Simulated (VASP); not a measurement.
# Si5Cl in VASP: single point with PBEsol

Aim: the single point of Si5Cl with PBEsol.

All numbers are computed with VASP 6.6.1; they aren't measurements. Logs are shortened: lines on timing, memory, paths and dates and some standing lists are left out, and cuts for length are marked.

### Step 1. The cell of the first run

The cell holds a slab with vacuum, 12 atoms: a = 3.842 Å, b = 3.842 Å, c = 31.492 Å, α = 90.00°, β = 90.00°, γ = 120.00°.

### Step 2. Single point, PBEsol

Input file INCAR:

```
SYSTEM = Si5Cl
ALGO = Normal
DIPOL = 0.5 0.5 0.500
EDIFF = 1E-6
ENCUT = 400
GGA = PS
GGA_COMPAT = .FALSE.
IDIPOL = 3
ISIF = 2
ISMEAR = 0
LASPH = .TRUE.
LCHARG = .TRUE.
LDIPOL = .TRUE.
LELF = .TRUE.
LREAL = .FALSE.
LVACPOTAV = .TRUE.
LVHAR = .TRUE.
LWAVE = .FALSE.
NBANDS = 39
NELM = 120
NELMDL = -8
PREC = Accurate
SIGMA = 0.03
```

Input file KPOINTS:

```
k-points
0
G
  9 9 1
  0 0 0
```

Input file POSCAR:

```
Si5Cl
1.0
    3.8420338915     -0.0000000288      0.0000000000
   -1.9210169208      3.3272989666      0.0000000000
    0.0000000000      0.0000000000     31.4922437333
Si Cl
10 2
Direct
    0.0000000000      0.0000000000      0.2888499098
    0.6666666667      0.3333333333      0.3132316065
    0.6666666667      0.3333333333      0.3880016172
    0.3333333333      0.6666666667      0.4129028403
    0.3333333333      0.6666666667      0.4875665671
    0.0000000000      0.0000000000      0.5124340475
    0.0000000000      0.0000000000      0.5870976821
    0.6666666667      0.3333333333      0.6119989479
    0.6666666667      0.3333333333      0.6867687872
    0.3333333333      0.6666666667      0.7111505540
    0.3333333333      0.6666666667      0.7767165299
    0.0000000000      0.0000000000      0.2232840820
```

Potentials or basis: VASP PAW PBE potentials, release 64 (Si, Cl).

Command:

```console
cat potpaw_PBE.64/Si/POTCAR potpaw_PBE.64/Cl/POTCAR > POTCAR
mpirun -np 1 vasp_std > vasp.out
```

OUTCAR:

```text
SYSTEM = Si5Cl
   EDIFF = 1E-6
   ENCUT = 400
   GGA = PS
   ISIF = 2
   ISMEAR = 0
   LASPH = .TRUE.
   LREAL = .FALSE.
   NELM = 120
   NELMDL = -8
   PREC = Accurate

 ion  position               nearest neighbor table
   1  0.000  0.000  0.289-  12 2.06   2 2.35   2 2.35   2 2.35
   2  0.667  0.333  0.313-   1 2.35   1 2.35   1 2.35   3 2.35
   3  0.667  0.333  0.388-   4 2.35   4 2.35   4 2.35   2 2.35
   4  0.333  0.667  0.413-   5 2.35   3 2.35   3 2.35   3 2.35
   5  0.333  0.667  0.488-   4 2.35   6 2.35   6 2.35   6 2.35
   6  0.000  0.000  0.512-   7 2.35   5 2.35   5 2.35   5 2.35
   7  0.000  0.000  0.587-   6 2.35   8 2.35   8 2.35   8 2.35
   8  0.667  0.333  0.612-   7 2.35   7 2.35   7 2.35   9 2.35
   9  0.667  0.333  0.687-  10 2.35  10 2.35  10 2.35   8 2.35
  10  0.333  0.667  0.711-  11 2.06   9 2.35   9 2.35   9 2.35
  11  0.333  0.667  0.777-  10 2.06
  12  0.000  0.000  0.223-   1 2.06

  LATTYP: Found a hexagonal cell.
 ALAT       =     3.8420338915
 C/A-ratio  =     8.1967636472

  Lattice vectors:

 A1 = (   3.8420338915,  -0.0000000288,   0.0000000000)
 A2 = (  -1.9210169208,   3.3272989666,   0.0000000000)
 A3 = (   0.0000000000,   0.0000000000,  31.4922437333)

Analysis of symmetry for initial positions (statically):
=====================================================================
 Subroutine PRICEL returns:
 Original cell was already a primitive cell.

 Routine SETGRP: Setting up the symmetry group for a
 hexagonal supercell.

 Subroutine GETGRP returns: Found 12 space group operations
 (whereof  6 operations were pure point group operations)
 out of a pool of 24 trial point group operations.

The static configuration has the point symmetry C_3v.
 The point group associated with its full space group is D_3d.

Analysis of symmetry for dynamics (positions and initial velocities):
=====================================================================
 Subroutine PRICEL returns:
 Original cell was already a primitive cell.

 Routine SETGRP: Setting up the symmetry group for a
 hexagonal supercell.

 Subroutine GETGRP returns: Found 12 space group operations
 (whereof  6 operations were pure point group operations)
 out of a pool of 24 trial point group operations.

The dynamic configuration has the point symmetry C_3v.
 The point group associated with its full space group is D_3d.

 Subroutine INISYM returns: Found 12 space group operations
 (whereof  6 operations are pure point group operations),
 and found     1 'primitive' translations

----------------------------------------------------------------------------------------

                                     Primitive cell

  volume of cell :     402.5841

  direct lattice vectors                    reciprocal lattice vectors
     3.842033891 -0.000000029  0.000000000     0.260278809  0.150272038  0.000000000
    -1.921016921  3.327298967  0.000000000     0.000000002  0.300544079  0.000000000
     0.000000000  0.000000000 31.492243733     0.000000000  0.000000000  0.031753851

  length of vectors
     3.842033891  3.842033891 31.492243733     0.300544079  0.300544079  0.031753851

  position of ions in fractional coordinates (direct lattice)
     0.000000000  0.000000000  0.288849910
     0.666666667  0.333333333  0.313231606
     0.666666667  0.333333333  0.388001617
     0.333333333  0.666666667  0.412902840
     0.333333333  0.666666667  0.487566567
     0.000000000  0.000000000  0.512434048
     0.000000000  0.000000000  0.587097682
     0.666666667  0.333333333  0.611998948
     0.666666667  0.333333333  0.686768787
     0.333333333  0.666666667  0.711150554
     0.333333333  0.666666667  0.776716530
     0.000000000  0.000000000  0.223284082

  ion indices of the primitive-cell ions
   primitive index   ion index
                 1           1
                 2           2
                 3           3
                 4           4
                 5           5
                 6           6
                 7           7
                 8           8
                 9           9
                10          10
                11          11
                12          12

----------------------------------------------------------------------------------------

 KPOINTS: k-points

Automatic generation of k-mesh.
 Grid dimensions read from file:
 generate k-points for:    9    9    1

 Generating k-lattice:

  Cartesian coordinates                     Fractional coordinates (reciprocal lattice)
     0.028919868  0.016696893  0.000000000     0.111111111  0.000000000  0.000000000
     0.000000000  0.033393787  0.000000000     0.000000000  0.111111111  0.000000000
     0.000000000  0.000000000  0.031753851     0.000000000  0.000000000  1.000000000

  Length of vectors
     0.033393787  0.033393787  0.031753851

  Shift w.r.t. Gamma in fractional coordinates (k-lattice)
     0.000000000  0.000000000  0.000000000

 Subroutine IBZKPT returns following result:
 ===========================================

 Found     12 irreducible k-points:

 Following reciprocal coordinates:
            Coordinates               Weight
  0.000000  0.000000  0.000000      1.000000
  0.111111  0.000000  0.000000      6.000000
  0.222222 -0.000000  0.000000      6.000000
  0.333333 -0.000000  0.000000      6.000000
  0.444444 -0.000000  0.000000      6.000000
  0.111111  0.111111  0.000000      6.000000
  0.222222  0.111111  0.000000     12.000000
  0.333333  0.111111  0.000000     12.000000
  0.444444  0.111111  0.000000      6.000000
  0.222222  0.222222  0.000000      6.000000
  0.333333  0.222222  0.000000     12.000000
  0.333333  0.333333  0.000000      2.000000
   k-points           NKPTS =     12   k-points in BZ     NKDIM =     12   number of bands    NBANDS=     39
   number of dos      NEDOS =    301   number of ions     NIONS =     12
   total plane-waves  NPLWV = 164640
   dimension x,y,z NGX =    28 NGY =   28 NGZ =  210
   dimension x,y,z NGXF=    56 NGYF=   56 NGZF=  420
   ions per type =              10   2
   NGX,Y,Z   is equivalent  to a cutoff of  12.12, 12.12, 11.09 a.u.
   NGXF,Y,Z  is equivalent  to a cutoff of  24.23, 24.23, 22.17 a.u.
 SYSTEM =  Si5Cl
   PREC   = accura    normal or accurate (medium, high low for compatibility)
   ISTART =      0    job   : 0-new  1-cont  2-samecut
   ICHARG =      2    charge: 1-file 2-atom 10-const
   ISPIN  =      1    spin polarized calculation?
   LNONCOLLINEAR =      F non collinear calculations
   LSORBIT =      F    spin-orbit coupling
   LASPH  =      T    aspherical Exc in radial PAW
   ENCUT  =  400.0 eV  29.40 Ry    5.42 a.u.   6.27  6.27 51.36*2*pi/ulx,y,z
   NELM   =    120;   NELMIN=  2; NELMDL= -8     # of ELM steps
   EDIFF  = 0.1E-05   stopping-criterion for ELM
   LREAL  =      F    real-space projection
   EDIFFG = 0.1E-04   stopping-criterion for IOM
   NSW    =      0    number of steps for IOM
   IBRION =     -1    ionic relax: 0-MD 1-quasi-New 2-CG
   NFREE  =      0    steps in history (QN), initial steepest desc. (CG)
   ISIF   =      2    stress and relaxation
   ISYM   =      2    0-nonsym 1-usesym 2-fastsym
   POTIM  = 0.5000    time-step for ionic-motion
   TEBEG  =    0.0;   TEEND  =   0.0 temperature during run
   PSTRESS=    0.0 pullay stress
   NELECT =      54.0000    total number of electrons
   NUPDOWN=      -1.0000    fix difference up-down
   EMIN   =  10.00;   EMAX   =-10.00  energy-range for DOS
   EFERMI =   0.00;   METHOD = LEGACY
   ISMEAR =     0;   SIGMA  =   0.03  broadening in eV -4-tet -1-fermi 0-gaus
   EFERMI_NEDOS =   21; number of points for ismear=-14 and -15
   IALGO  =     38    algorithm
   IMIX   =      4    mixing-type and parameters
     AMIX     =   0.40;   BMIX     =  1.00
     AMIX_MAG =   1.60;   BMIX_MAG =  1.00
  volume/ion in A,a.u.               =      33.55       226.40
  Fermi-wavevector in a.u.,A,eV,Ry     =   0.838019  1.583626  9.555043  0.702276
  Thomas-Fermi vector in A             =   1.952005
   LORBIT       =      0    0 simple, 1 ext, 2 COOP (PROOUT), +10 PAW based schemes
   GGA     = PS    functional components
   LHFCALC =     F    Hartree Fock is set to
   AEXX    =    0.0000 exact exchange contribution
   IVDW    =     0    specifies the selected vdW correction
   LEPSILON=     F    determine dielectric tensor
   LRPA    =     F    only Hartree local field effects (RPA)
 non-spin polarized calculation
 Gauss-broadening in eV      SIGMA  =   0.03
  energy-cutoff  :      400.00
  volume of cell :      402.58
 maximum number of plane-waves:      7337
 NGX is ok and might be reduce to    28
   NGX = 13   NGY = 13   NGZ =103

 dipolmoment           0.000000      0.000000     -0.000000 electrons x Angstroem

 number of electron      54.0000002 magnetization

 dipolmoment           0.000000      0.000000      0.000064 electrons x Angstroem

 Free energy of the ion-electron system (eV)
  ---------------------------------------------------
  ext. energy  EPLUGINS =         0.00000000
  ---------------------------------------------------
  free energy    TOTEN  =       -64.14586813 eV

  energy without entropy =      -64.14586813  energy(sigma->0) =      -64.14586813

 E-fermi :   1.1190     XC(G=0):  -6.1093

 val. band max:        0.9283106486   @ k =   0.0000   0.0000   0.0000
 cond. band min:       1.6025714864   @ k =   0.4444  -0.0000   0.0000
 fundamental gap:      0.6742608379
 Fermi energy:         1.1189642134

 k-point     1 :       0.0000    0.0000    0.0000
  band No.  band energies     occupation
      1     -14.8801      2.00000
      2     -14.8792      2.00000
      3     -10.9278      2.00000
      4     -10.5692      2.00000
      5     -10.0211      2.00000
      6      -9.3935      2.00000
[... 31 lines left out ...]
     38       4.2611      0.00000
     39       4.2728      0.00000
[... 460 lines left out ...]
     38       6.7013      0.00000
     39       6.7823      0.00000

------------------------ aborting loop because EDIFF is reached ----------------------------------------

  FORCE on cell =-STRESS in cart. coord.  units (eV):
  Direction    XX          YY          ZZ          XY          YZ          ZX
  --------------------------------------------------------------------------------------
  -------------------------------------------------------------------------------------
  Total        0.6508850      0.6508850     -0.0049693      0.0000000      0.0000000      0.0000000
  in kB        2.5903486      2.5903486     -0.0197767      0.0000000      0.0000000      0.0000000
  external PRESSURE =       1.7203069 kB  Pullay stress =       0.0000000 kB

 VOLUME and BASIS-vectors are now :
 -----------------------------------------------------------------------------
  energy-cutoff  :      400.00
  volume of cell :      402.58
      direct lattice vectors                 reciprocal lattice vectors
     3.842033891 -0.000000029  0.000000000     0.260278809  0.150272038  0.000000000
    -1.921016921  3.327298967  0.000000000     0.000000002  0.300544079  0.000000000
     0.000000000  0.000000000 31.492243733     0.000000000  0.000000000  0.031753851

 POSITION                                       TOTAL-FORCE (eV/Angst)
 -----------------------------------------------------------------------------------
      0.00000      0.00000      9.09653        -0.000000     -0.000000     -0.031465
      1.92102      1.10910      9.86437         0.000000      0.000000      0.002757
      1.92102      1.10910     12.21904        -0.000000      0.000000     -0.001536
      0.00000      2.21820     13.00324         0.000000     -0.000000      0.000024
      0.00000      2.21820     15.35457        -0.000000      0.000000     -0.000100
      0.00000      0.00000     16.13770         0.000000      0.000000      0.000100
      0.00000      0.00000     18.48902        -0.000000      0.000000     -0.000024
      1.92102      1.10910     19.27322         0.000000     -0.000000      0.001536
      1.92102      1.10910     21.62789        -0.000000     -0.000000     -0.002757
      0.00000      2.21820     22.39573         0.000000      0.000000      0.031465
      0.00000      2.21820     24.46055         0.000000      0.000000     -0.019229
      0.00000      0.00000      7.03172         0.000000     -0.000000      0.019229
 -----------------------------------------------------------------------------------
    total drift:                                0.000000     -0.000000      0.002987

  FREE ENERGIE OF THE ION-ELECTRON SYSTEM (eV)
  ---------------------------------------------------
  free  energy   TOTEN  =       -64.1458681323 eV

  energy  without entropy=      -64.1458681323  energy(sigma->0) =      -64.14586813

 vacuum level on the upper side and lower side of the slab         6.556         6.555
```

It took 7.7 min on 1 thread of AMD EPYC 7R43 (Zen 3), shared host; peak memory 0.42 GiB.

What came out:

- Free energy: -64.1459 eV
- Largest force: 0.031 eV/Å
- Band gap on the k mesh: 0.67 eV (least direct gap 1.48 eV)

Forces on the atoms (eV/Å):
```
Si   0.000  0.000 -0.031
Si   0.000  0.000  0.003
Si   0.000  0.000 -0.002
Si   0.000  0.000  0.000
Si   0.000  0.000  0.000
Si   0.000  0.000  0.000
Si   0.000  0.000  0.000
Si   0.000  0.000  0.002
Si   0.000  0.000 -0.003
Si   0.000  0.000  0.031
Cl   0.000  0.000 -0.019
Cl   0.000  0.000  0.019
```

Caveat: the PAW data sets were made with another functional, which shifts forces and pressure a little.
